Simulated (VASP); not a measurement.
## Zn4O7 (a cell with a defect): single point with PBE

System: Zn4O7 (a cell with a defect).

```xyz
11
Lattice="4.9489 0.0000 0.0000 0.0000 4.9489 0.0000 0.0000 0.0000 4.9489" Properties=species:S:1:pos:R:3 pbc="T T T"
Zn    0.0000    2.4745    2.4745
Zn    2.4745    2.4745    0.0000
Zn    2.4745    0.0000    2.4745
Zn    0.0000    0.0000    0.0000
O     0.4314    4.5176    2.0431
O     4.5176    2.0431    0.4314
O     2.9058    2.9058    2.9058
O     2.0431    2.0431    2.0431
O     0.4314    2.9058    4.5176
O     4.5176    0.4314    2.9058
O     3.3141    4.7217    0.2272
```

This cell differs from its parent crystal: atoms taken out, atom 11 moved 0.000 of the way to it and +0.500 Å across, host rigid.

| Item | Value |
| --- | --- |
| Program | VASP 6.6.1 |
| Task | single point |
| Functional | PBE |
| Potentials or basis | VASP PAW PBE potentials, release 64 (Zn, O) |
| Cutoff | 520 eV |
| k mesh | 4 × 4 × 4 |
| Occupations | gaussian, width 0.05 eV |
| Spin | no spin polarisation |
| Dipole correction | no |
| Further INCAR settings | ALGO = Normal; EDIFF = 1e-06; NBANDS = 56 |

```yaml
Pressure: 1.9 GPa
Largest_force: 8.599 eV/Å
Band_gap_on_the_k_mesh: 1.22 eV
```

Forces in eV/Å, atoms in the order of the input:
```
Zn  -0.152  0.038 -0.106
Zn   0.745  0.926  0.246
Zn   0.742 -0.280 -0.936
Zn   4.410  0.492 -0.518
O    1.063  0.004  0.109
O    0.275  0.193  0.029
O   -0.155  0.179  0.326
O   -0.153 -0.442 -0.157
O    1.217 -0.025 -0.211
O    0.407  0.266 -0.045
O   -8.398 -1.351  1.262
```

Stress tensor (GPa, compression positive):
```
 9.72  3.05 -3.10
 3.05 -1.79  1.40
-3.10  1.40 -2.10
```

Levels at points of the mesh, in eV from the valence-band top:
| k point | band 42 | band 43 | band 44 | band 45 | band 46 | band 47 | band 48 | band 49 |
| --- | --- | --- | --- | --- | --- | --- | --- | --- |
| (0.00, 0.00, 0.00) | -0.45 | -0.35 | -0.20 | -0.04 | 1.22 | 3.07 | 3.25 | 3.43 |
| (0.50, 0.00, 0.00) | -1.03 | -0.88 | -0.08 | 0.00 | 1.83 | 2.52 | 3.20 | 3.99 |
| (0.00, 0.50, 0.00) | -1.04 | -0.58 | -0.54 | -0.09 | 1.77 | 2.64 | 3.29 | 3.77 |
| (0.00, 0.00, 0.50) | -0.89 | -0.79 | -0.48 | -0.08 | 1.79 | 2.71 | 3.25 | 3.77 |
| (0.50, 0.50, 0.00) | -1.35 | -0.81 | -0.60 | -0.26 | 2.31 | 2.72 | 3.08 | 3.54 |
| (0.00, 0.50, 0.50) | -1.41 | -1.01 | -0.62 | -0.50 | 2.37 | 2.60 | 2.97 | 3.79 |
| (0.50, 0.00, 0.50) | -1.37 | -0.82 | -0.53 | -0.21 | 2.30 | 2.61 | 2.97 | 3.77 |
| (0.50, 0.50, 0.50) | -1.92 | -0.76 | -0.72 | -0.53 | 2.83 | 3.03 | 3.34 | 3.50 |

Wall time 7.6 min on 1 thread of AMD EPYC 9755 128-Core Processor, on a shared host, peak memory 0.3 GiB.

Caveat: the cell differs from its parent crystal (atoms taken out, atom 11 moved 0.000 of the way to it and +0.500 Å across, host rigid).
